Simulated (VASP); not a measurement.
Runs of VASP 6.6.1 on AcSiPd. The structure is that of space group P-6m2 (No. 187), or close to it. The cells are those of the table. 

```csv
task,cell,k mesh,cutoff (eV),gap on the mesh (eV),pressure (GPa)
single point,"a = 4.393, b = 4.393, c = 4.722 Å, angles 90.0, 90.0, 120.0°, 3 atoms",6 × 6 × 4,520,none,-8.5
single point,"a = 4.245, b = 4.245, c = 4.506 Å, angles 90.0, 90.0, 120.0°, 3 atoms",8 × 8 × 8,520,none,0.0
single point,"a = 4.242, b = 4.242, c = 4.494 Å, angles 90.0, 90.0, 120.0°, 3 atoms",8 × 8 × 8,520,none,(a)
single point,"a = 4.543, b = 4.543, c = 4.892 Å, angles 90.0, 90.0, 120.0°, 3 atoms",6 × 6 × 4,520,none,-12.7
relaxation of shape and atoms at fixed volume,"relaxed from a = 4.374, b = 4.374, c = 4.763 Å, angles 90.0, 90.0, 120.0°, 3 atoms",6 × 6 × 4,600,none,-8.5
```

Alike in all rows: level PBEsol; potentials or basis VASP PAW PBE potentials, release 64 (Ac, Pd, Si); no spin polarisation; smearing gaussian 0.05 eV.

Task: Fill in the values left out.

Result: (a) 0.3.

Caveats: the PAW data sets were made with another functional, which shifts forces and pressure a little; spin-orbit coupling is left out, which moves the levels of the heavy elements; the cell stands under tension (at least some runs).

A k mesh can miss the band edges, and the runs leave out spin-orbit coupling on Ac, Pd.

A gap of «none» marks levels without a gap at the run's occupations.

Wall time of the runs with 3 atoms in the input: PBEsol single point (4 runs), 17 to 29 s each; PBEsol cell relaxation, 24 s. They ran on one MPI rank of Intel Xeon 6975P-C (Granite Rapids). Launch command: `mpirun -np 1 vasp_std > vasp.out`. The times give a sense of scale, and aren't a controlled comparison. The hosts were shared, so the times are rough.
